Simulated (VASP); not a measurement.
# FrF (Pm-3m) in VASP: notebook

Runs on FrF. Level: PBE. Tasks: single point.

Everything below comes from runs of VASP 6.6.1. Logs are shortened: lines on timing, memory, paths and dates and some standing lists are left out, and cuts for length are marked.

## (1) The cell of the first run

Symmetry: Pm-3m, No. 221, cubic system. Conventional cell: a = 3.902 Å, b = 3.902 Å, c = 3.902 Å, α = 90.00°, β = 90.00°, γ = 90.00°. Fr (site symmetry m-3m) has 8 F at 3.38 Å and 6 Fr at 3.90 Å within 4.4 Å. F (site symmetry m-3m) has 8 Fr at 3.38 Å and 6 F at 3.90 Å within 4.4 Å.

## (2) Single point, PBE (29.71 Å³/atom)

INCAR

```
ALGO = Normal
EDIFF = 1E-6
ENCUT = 600
GGA = PE
GGA_COMPAT = False
ISIF = 2
ISMEAR = 0
LASPH = True
LCHARG = False
LREAL = False
LWAVE = False
NBANDS = 15
NELM = 120
PREC = Accurate
SIGMA = 0.05
```

KPOINTS

```
k-points
0
Gamma
  10 10 10
```

POSCAR

```
FrF
1.0
    3.9022261513      0.0000000000      0.0000000000
    0.0000000000      3.9022261513      0.0000000000
    0.0000000000      0.0000000000      3.9022261513
Fr F
1 1
Direct
    0.0000000000      0.0000000000      0.0000000000
    0.5000000000      0.5000000000      0.5000000000
```

Potentials or basis: VASP PAW PBE potentials, release 64 (Fr_sv, F).

The run is started by

```
$ cat potpaw_PBE.64/Fr_sv/POTCAR potpaw_PBE.64/F/POTCAR > POTCAR
$ mpirun -np 1 vasp_std > vasp.out
```

OUTCAR:

```text
EDIFF = 1E-6
   ENCUT = 600
   GGA = PE
   ISIF = 2
   ISMEAR = 0
   LASPH = True
   LREAL = False
   NELM = 120
   PREC = Accurate

 ion  position               nearest neighbor table
   1  0.000  0.000  0.000-
   2  0.500  0.500  0.500-

  LATTYP: Found a simple cubic cell.
 ALAT       =     3.9022261513

  Lattice vectors:

 A1 = (   3.9022261513,   0.0000000000,   0.0000000000)
 A2 = (   0.0000000000,   3.9022261513,   0.0000000000)
 A3 = (   0.0000000000,   0.0000000000,   3.9022261513)

Analysis of symmetry for initial positions (statically):
=====================================================================
 Subroutine PRICEL returns:
 Original cell was already a primitive cell.

 Routine SETGRP: Setting up the symmetry group for a
 simple cubic supercell.

 Subroutine GETGRP returns: Found 48 space group operations
 (whereof 48 operations were pure point group operations)
 out of a pool of 48 trial point group operations.

The static configuration has the point symmetry O_h .

Analysis of symmetry for dynamics (positions and initial velocities):
=====================================================================
 Subroutine PRICEL returns:
 Original cell was already a primitive cell.

 Routine SETGRP: Setting up the symmetry group for a
 simple cubic supercell.

 Subroutine GETGRP returns: Found 48 space group operations
 (whereof 48 operations were pure point group operations)
 out of a pool of 48 trial point group operations.

The dynamic configuration has the point symmetry O_h .

 Subroutine INISYM returns: Found 48 space group operations
 (whereof 48 operations are pure point group operations),
 and found     1 'primitive' translations

----------------------------------------------------------------------------------------

                                     Primitive cell

  volume of cell :      59.4206

  direct lattice vectors                    reciprocal lattice vectors
     3.902226151  0.000000000  0.000000000     0.256263979  0.000000000  0.000000000
     0.000000000  3.902226151  0.000000000     0.000000000  0.256263979  0.000000000
     0.000000000  0.000000000  3.902226151     0.000000000  0.000000000  0.256263979

  length of vectors
     3.902226151  3.902226151  3.902226151     0.256263979  0.256263979  0.256263979

  position of ions in fractional coordinates (direct lattice)
     0.000000000  0.000000000  0.000000000
     0.500000000  0.500000000  0.500000000

  ion indices of the primitive-cell ions
   primitive index   ion index
                 1           1
                 2           2

----------------------------------------------------------------------------------------

 KPOINTS: k-points

Automatic generation of k-mesh.
 Grid dimensions read from file:
 generate k-points for:   10   10   10

 Generating k-lattice:

  Cartesian coordinates                     Fractional coordinates (reciprocal lattice)
     0.025626398  0.000000000  0.000000000     0.100000000  0.000000000  0.000000000
     0.000000000  0.025626398  0.000000000     0.000000000  0.100000000  0.000000000
     0.000000000  0.000000000  0.025626398     0.000000000  0.000000000  0.100000000

  Length of vectors
     0.025626398  0.025626398  0.025626398

  Shift w.r.t. Gamma in fractional coordinates (k-lattice)
     0.000000000  0.000000000  0.000000000

 Subroutine IBZKPT returns following result:
 ===========================================

 Found     56 irreducible k-points:

 Following reciprocal coordinates:
            Coordinates               Weight
  0.000000  0.000000  0.000000      1.000000
  0.100000  0.000000  0.000000      6.000000
  0.200000  0.000000  0.000000      6.000000
  0.300000  0.000000  0.000000      6.000000
  0.400000  0.000000  0.000000      6.000000
  0.500000  0.000000  0.000000      3.000000
[... 16 lines left out ...]
  0.200000  0.100000  0.100000     24.000000
  0.300000  0.100000  0.100000     24.000000
 [... further k-points ...]
   k-points           NKPTS =     56   k-points in BZ     NKDIM =     56   number of bands    NBANDS=     15
   number of dos      NEDOS =    301   number of ions     NIONS =      2
   total plane-waves  NPLWV =  32768
   dimension x,y,z NGX =    32 NGY =   32 NGZ =   32
   dimension x,y,z NGXF=    64 NGYF=   64 NGZF=   64
   ions per type =               1   1
   NGX,Y,Z   is equivalent  to a cutoff of  13.63, 13.63, 13.63 a.u.
   NGXF,Y,Z  is equivalent  to a cutoff of  27.27, 27.27, 27.27 a.u.
 SYSTEM =  unknown system
   PREC   = accura    normal or accurate (medium, high low for compatibility)
   ISTART =      0    job   : 0-new  1-cont  2-samecut
   ICHARG =      2    charge: 1-file 2-atom 10-const
   ISPIN  =      1    spin polarized calculation?
   LNONCOLLINEAR =      F non collinear calculations
   LSORBIT =      F    spin-orbit coupling
   LASPH  =      T    aspherical Exc in radial PAW
   ENCUT  =  600.0 eV  44.10 Ry    6.64 a.u.   7.79  7.79  7.79*2*pi/ulx,y,z
   NELM   =    120;   NELMIN=  2; NELMDL= -5     # of ELM steps
   EDIFF  = 0.1E-05   stopping-criterion for ELM
   LREAL  =      F    real-space projection
   EDIFFG = 0.1E-04   stopping-criterion for IOM
   NSW    =      0    number of steps for IOM
   IBRION =     -1    ionic relax: 0-MD 1-quasi-New 2-CG
   NFREE  =      0    steps in history (QN), initial steepest desc. (CG)
   ISIF   =      2    stress and relaxation
   ISYM   =      2    0-nonsym 1-usesym 2-fastsym
   POTIM  = 0.5000    time-step for ionic-motion
   TEBEG  =    0.0;   TEEND  =   0.0 temperature during run
   PSTRESS=    0.0 pullay stress
   NELECT =      16.0000    total number of electrons
   NUPDOWN=      -1.0000    fix difference up-down
   EMIN   =  10.00;   EMAX   =-10.00  energy-range for DOS
[... 5 lines left out ...]
     AMIX     =   0.40;   BMIX     =  1.00
     AMIX_MAG =   1.60;   BMIX_MAG =  1.00
  volume/ion in A,a.u.               =      29.71       200.50
  Fermi-wavevector in a.u.,A,eV,Ry     =   1.057148  1.997720 15.205348  1.117562
  Thomas-Fermi vector in A             =   2.192410
   LORBIT       =      0    0 simple, 1 ext, 2 COOP (PROOUT), +10 PAW based schemes
   GGA     = PE    functional components
   LHFCALC =     F    Hartree Fock is set to
   AEXX    =    0.0000 exact exchange contribution
   IVDW    =     0    specifies the selected vdW correction
   LEPSILON=     F    determine dielectric tensor
   LRPA    =     F    only Hartree local field effects (RPA)
 non-spin polarized calculation
 Gauss-broadening in eV      SIGMA  =   0.05
  energy-cutoff  :      600.00
  volume of cell :       59.42
 maximum number of plane-waves:      2008
 NGX is ok and might be reduce to    32
   NGX = 15   NGY = 15   NGZ = 15

 number of electron      15.9999985 magnetization

 Free energy of the ion-electron system (eV)
  ---------------------------------------------------
  ext. energy  EPLUGINS =         0.00000000
  ---------------------------------------------------
  free energy    TOTEN  =        -7.39183166 eV

  energy without entropy =       -7.39183166  energy(sigma->0) =       -7.39183166

 E-fermi :  -0.5063     XC(G=0):  -8.4013

 val. band max:       -0.8236712170   @ k =   0.0000   0.0000   0.0000
 cond. band min:       3.7227134594   @ k =   0.0000   0.0000   0.0000
 fundamental gap:      4.5463846764
 Fermi energy:        -0.5063428681

 k-point     1 :       0.0000    0.0000    0.0000
  band No.  band energies     occupation
      1     -22.1628      2.00000
      2     -19.4215      2.00000
      3      -5.1953      2.00000
      4      -5.1953      2.00000
      5      -5.1953      2.00000
      6      -0.8237      2.00000
      7      -0.8237      2.00000
      8      -0.8237      2.00000
      9       3.7227      0.00000
     10       5.2825      0.00000
     11       5.2825      0.00000
     12      12.0792      0.00000
     13      12.0792      0.00000
     14      12.0792      0.00000
     15      12.9926      0.00000

 k-point     2 :       0.1000    0.0000    0.0000
  band No.  band energies     occupation
      1     -22.1499      2.00000
      2     -19.4245      2.00000
      3      -5.3651      2.00000
      4      -5.1718      2.00000
      5      -5.1718      2.00000
      6      -0.9128      2.00000
      7      -0.8423      2.00000
      8      -0.8423      2.00000
      9       3.9971      0.00000
     10       5.3432      0.00000
     11       5.5893      0.00000
     12      11.4455      0.00000
     13      11.4455      0.00000
     14      12.1246      0.00000
     15      12.5400      0.00000

 k-point     3 :       0.2000    0.0000    0.0000
  band No.  band energies     occupation
      1     -22.1157      2.00000
      2     -19.4325      2.00000
      3      -5.7734      2.00000
      4      -5.1088      2.00000
      5      -5.1088      2.00000
      6      -1.1102      2.00000
      7      -0.8928      2.00000
      8      -0.8928      2.00000
      9       4.5793      0.00000
     10       5.5159      0.00000
     11       6.5489      0.00000
     12      10.6302      0.00000
     13      10.6302      0.00000
     14      11.6311      0.00000
     15      12.1944      0.00000

 k-point     4 :       0.3000    0.0000    0.0000
  band No.  band energies     occupation
      1     -22.0725      2.00000
      2     -19.4430      2.00000
      3      -6.2219      2.00000
      4      -5.0277      2.00000
      5      -5.0277      2.00000
      6      -1.3114      2.00000
      7      -0.9594      2.00000
      8      -0.9594      2.00000
      9       5.1790      0.00000
     10       5.7660      0.00000
     11       7.9937      0.00000
     12       9.9976      0.00000
     13       9.9976      0.00000
     14      10.7291      0.00000
     15      11.4606      0.00000
[... 307 lines left out ...]
 k-point    22 :       0.1000    0.1000    0.1000
  band No.  band energies     occupation
      1     -22.1247      2.00000
      2     -19.4291      2.00000
      3      -5.3414      2.00000
      4      -5.3414      2.00000
      5      -5.2918      2.00000
      6      -1.0521      2.00000
      7      -0.8562      2.00000
      8      -0.8562      2.00000
      9       4.5231      0.00000
     10       5.8054      0.00000
     11       5.8054      0.00000
     12      10.7350      0.00000
     13      10.7350      0.00000
     14      10.9658      0.00000
     15      13.1919      0.00000

 k-point    23 :       0.2000    0.1000    0.1000
  band No.  band energies     occupation
      1     -22.0915      2.00000
      2     -19.4349      2.00000
      3      -5.7482      2.00000
      4      -5.2751      2.00000
      5      -5.2660      2.00000
      6      -1.1581      2.00000
      7      -0.9142      2.00000
      8      -0.8745      2.00000
      9       5.0607      0.00000
     10       5.9688      0.00000
     11       6.6949      0.00000
     12       9.8730      0.00000
     13       9.9634      0.00000
     14      10.8519      0.00000
     15      12.5890      0.00000

 k-point    24 :       0.3000    0.1000    0.1000
  band No.  band energies     occupation
      1     -22.0496      2.00000
      2     -19.4425      2.00000
      3      -6.2059      2.00000
      4      -5.2183      2.00000
      5      -5.1894      2.00000
      6      -1.2569      2.00000
      7      -0.9909      2.00000
      8      -0.9167      2.00000
      9       5.5887      0.00000
     10       6.2072      0.00000
     11       7.9071      0.00000
     12       9.1615      0.00000
     13       9.4950      0.00000
     14      10.8782      0.00000
     15      11.8278      0.00000

 [... further k-points ...]

------------------------ aborting loop because EDIFF is reached ----------------------------------------

  FORCE on cell =-STRESS in cart. coord.  units (eV):
  Direction    XX          YY          ZZ          XY          YZ          ZX
  --------------------------------------------------------------------------------------
  -------------------------------------------------------------------------------------
  Total       -0.5367208     -0.5367208     -0.5367208     -0.0000000     -0.0000000     -0.0000000
  in kB      -14.4717726    -14.4717726    -14.4717726     -0.0000000     -0.0000000     -0.0000000
  external PRESSURE =     -14.4717726 kB  Pullay stress =       0.0000000 kB

 VOLUME and BASIS-vectors are now :
 -----------------------------------------------------------------------------
  energy-cutoff  :      600.00
  volume of cell :       59.42
      direct lattice vectors                 reciprocal lattice vectors
     3.902226151  0.000000000  0.000000000     0.256263979  0.000000000  0.000000000
     0.000000000  3.902226151  0.000000000     0.000000000  0.256263979  0.000000000
     0.000000000  0.000000000  3.902226151     0.000000000  0.000000000  0.256263979

 POSITION                                       TOTAL-FORCE (eV/Angst)
 -----------------------------------------------------------------------------------
      0.00000      0.00000      0.00000         0.000000      0.000000      0.000000
      1.95111      1.95111      1.95111         0.000000      0.000000      0.000000
 -----------------------------------------------------------------------------------
    total drift:                                0.000000      0.000000     -0.000000

  FREE ENERGIE OF THE ION-ELECTRON SYSTEM (eV)
  ---------------------------------------------------
  free  energy   TOTEN  =        -7.3918316643 eV

  energy  without entropy=       -7.3918316643  energy(sigma->0) =       -7.39183166
```

It took 19 s on 1 thread of Intel Xeon 6975P-C (Granite Rapids), shared host; peak memory 0.23 GiB.

Results:

| Item | Value |
| --- | --- |
| Free energy | -7.3918 eV |
| Pressure | -1.4 GPa |
| Band gap on the k mesh | 4.55 eV |

Caveat: spin-orbit coupling is left out, which moves the levels of the heavy elements. A k mesh can miss the band edges.

## (3) Single point, PBE (30.54 Å³/atom)

This run uses another cell than the first one, of 30.54 Å³/atom.

INCAR

```
PREC = Accurate
ENCUT = 600
EDIFF = 1E-6
ISMEAR = 0
SIGMA = 0.05
LREAL = F
LASPH = T
NELM = 120
ALGO = Normal
ISIF = 2
LWAVE = F
LCHARG = T
GGA = PE
LELF = T
LVHAR = T
NBANDS = 15
GGA_COMPAT = F
```

KPOINTS

```
Automatic mesh
0
Gamma
  10 10 10
```

POSCAR

```
FrF
1.0
    3.9383599308      0.0000000000      0.0000000000
    0.0000000000      3.9383599308      0.0000000000
    0.0000000000      0.0000000000      3.9383599308
Fr F
1 1
Direct
    0.0000000000      0.0000000000      0.0000000000
    0.5000000000      0.5000000000      0.5000000000
```

Potentials or basis: VASP PAW PBE potentials, release 64 (Fr_sv, F).

The run is started by

```
$ cat potpaw_PBE.64/Fr_sv/POTCAR potpaw_PBE.64/F/POTCAR > POTCAR
$ mpirun -np 1 vasp_std > vasp.out
```

Wall time 22 s (1 thread of Intel Xeon 6975P-C (Granite Rapids), shared host); peak memory 0.23 GiB.

The run converged. Its results:

- Free energy: -7.3765 eV
- Pressure: -1.8 GPa
- Band gap on the k mesh: 4.42 eV

Levels at points of the mesh, in eV from the valence-band top:
```csv
k point,band 5,band 6,band 7,band 8,band 9,band 10,band 11,band 12
"(0.00, 0.00, 0.00)",-4.47,0.00,0.00,0.00,4.42,6.07,6.07,12.67
"(0.50, 0.00, 0.00)",-4.24,-0.64,-0.19,-0.19,6.56,6.88,9.96,10.14
"(0.50, 0.50, 0.00)",-4.07,-0.12,-0.10,-0.10,5.96,6.76,9.89,9.89
"(0.50, 0.50, 0.50)",-5.50,-0.62,-0.62,-0.62,7.53,7.53,7.53,12.17
```

Caveat: spin-orbit coupling is left out, which moves the levels of the heavy elements.
